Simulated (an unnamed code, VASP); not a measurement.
Two plane-wave programs on Na3B2

INCAR

```
SYSTEM = Na3B2
PREC = Accurate
ENCUT = 600
EDIFF = 1E-6
ISMEAR = 0
SIGMA = 0.1
LREAL = .FALSE.
LASPH = .TRUE.
NELM = 80
ALGO = Fast
ISIF = 3
LWAVE = .FALSE.
LCHARG = .FALSE.
GGA = PE
IBRION = 2
NSW = 100
EDIFFG = -0.01
```

The input KPOINTS:

```
regular mesh
0
G
  12 12 6
  0 0 0
```

Contents of POSCAR:

```
Na3B2
1.0
    3.8496262540      0.0000000000      0.0000000000
   -1.9248131270      3.3338741311      0.0000000000
    0.0000000000      0.0000000000      8.2811092784
Na B
3 2
Direct
    0.0000000000      0.0000000000      0.0000000000
    0.3333333333      0.6666666667      0.6869763021
    0.6666666667      0.3333333333      0.3130236979
    0.3333333333      0.6666666667      0.0073166288
    0.6666666667      0.3333333333      0.9926833712
```

Input for the unnamed code:

```yaml
crystal:
  lattice:
    - [3.849626254, 0.0, 0.0]
    - [-1.924813127, 3.3338741311, 0.0]
    - [0.0, 0.0, 8.2811092784]
  atoms:
    - { symbol: Na, position: [0.0, 0.0, 0.0] }
    - { symbol: Na, position: [0.3333333333, 0.6666666667, 0.6869763021] }
    - { symbol: Na, position: [0.6666666667, 0.3333333333, 0.3130236979] }
    - { symbol: B, position: [0.3333333333, 0.6666666667, 0.0073166288] }
    - { symbol: B, position: [0.6666666667, 0.3333333333, 0.9926833712] }
basis:
  ecutwfc: 420
kpoints:
  mp_grid: { grid: [12, 12, 6] }
hamiltonian:
  xc: pbe
scf:
  occupations: { method: gaussian, width: 0.1 }
output:
  forces: true
  stress: true
  eigenvalues: true
  write_density: true
  write_potential: true
  elf: true
  volumetric_format: npy
relax:
  adjacent_minimum: "off"
  f_tol: 0.01
  max_steps: 80
  cell: { stress_tol: 0.05 }
```

Alike in both runs: task relaxation of cell and atoms; functional PBE; k mesh 12 × 12 × 6; occupations gaussian, width 0.1 eV; no spin polarisation.

```csv
,VASP,unnamed code
version,VASP 6.6.1,unnamed code
potentials or method,"VASP PAW PBE potentials, release 64 (Na_pv, B)","scalar-relativistic, plane waves, PAW"
plane-wave cutoff (eV),600,420
valence electrons in the cell,27,33
```

|  | VASP | unnamed code | unnamed code less VASP |
| --- | --- | --- | --- |
| gap on the k mesh at the Fermi level, each at its own relaxed structure (eV) | none | none | - |
| relaxed volume (Å³/atom) | 21.37 | 21.34 | -0.032 |
| relaxed length of the cell vector where the two differ most in proportion (Å) | 8.295 | 8.310 | +0.0153 |

A gap of «none» marks a metal or a gap that the smearing closes. VASP's potentials hold 27 valence electrons a cell and the unnamed code's 33, so a difference there can come from the potentials and not from the codes.

How long it took:

- unnamed code: 56 s of wall time on 1 thread of an Arm Neoverse V1, started by `dft run input.yaml --threads 1 --pin off --max-ram 2560MiB --backend cpu --events-out ev --progress --plain --runs-dir out`.

Each run was timed once on a host shared with other jobs, which can slow it. The unnamed code's time covers its whole relaxation, of 4 steps. The unnamed code was a development build. These times show the scale of the cost.
